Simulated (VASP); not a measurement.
## Mg2BeS3: single point with PBE

Crystal: Mg2BeS3.

```xyz
6
Lattice="5.1705 0.0000 0.0000 -2.5852 4.4778 0.0000 0.0000 0.0000 8.0239" Properties=species:S:1:pos:R:3 pbc="T T T"
Mg    0.0000    0.0000    5.4642
Mg    0.0000    0.0000    2.5597
Be    0.0000    0.0000    0.0000
S     2.5852    0.0000    4.0119
S    -1.2926    2.2389    4.0119
S     1.2926    2.2389    4.0119
```

The cell was generated, and may not be a known phase.

```json
{
  "Program": "VASP 6.6.1",
  "Task": "single point",
  "Functional": "PBE",
  "Potentials or basis": "VASP PAW PBE potentials, release 64 (Mg, Be, S)",
  "Cutoff": "600 eV",
  "k mesh": "3 × 3 × 2",
  "Occupations": "gaussian, width 0.15 eV",
  "Spin": "no spin polarisation"
}
```

The pressure is 0.4 GPa, the largest force is 0.051 eV/Å and the band gap on the k mesh is zero (bands 12 and 13 overlap by 0.62 eV).

Forces in eV/Å, atoms in the order of the input:
```
Mg   0.000  0.000  0.051
Mg   0.000  0.000 -0.051
Be   0.000  0.000  0.000
S    0.000  0.000  0.000
S    0.000  0.000  0.000
S    0.000  0.000  0.000
```

Stress tensor (GPa, compression positive):
```
 0.70  0.00  0.00
 0.00  0.70  0.00
 0.00  0.00 -0.21
```

Levels at points of the mesh, in eV from the Fermi level:
| k point | band 10 | band 11 | band 12 | band 13 | band 14 | band 15 |
| --- | --- | --- | --- | --- | --- | --- |
| (0.00, 0.00, 0.00) | -0.90 | -0.49 | -0.05 | 2.17 | 2.61 | 2.61 |
| (0.00, 0.00, 0.50) | -0.90 | -0.90 | 0.52 | 2.17 | 2.39 | 2.39 |

Run time: 49 s on 1 thread of Intel Xeon 8481C, with other jobs on the host, peak memory 0.33 GiB.

Caveat: the k points lie up to 0.47 Å⁻¹ apart, too coarse for converged energies and pressures of a metal; semilocal functionals underestimate gaps, and a narrow one can read as zero.
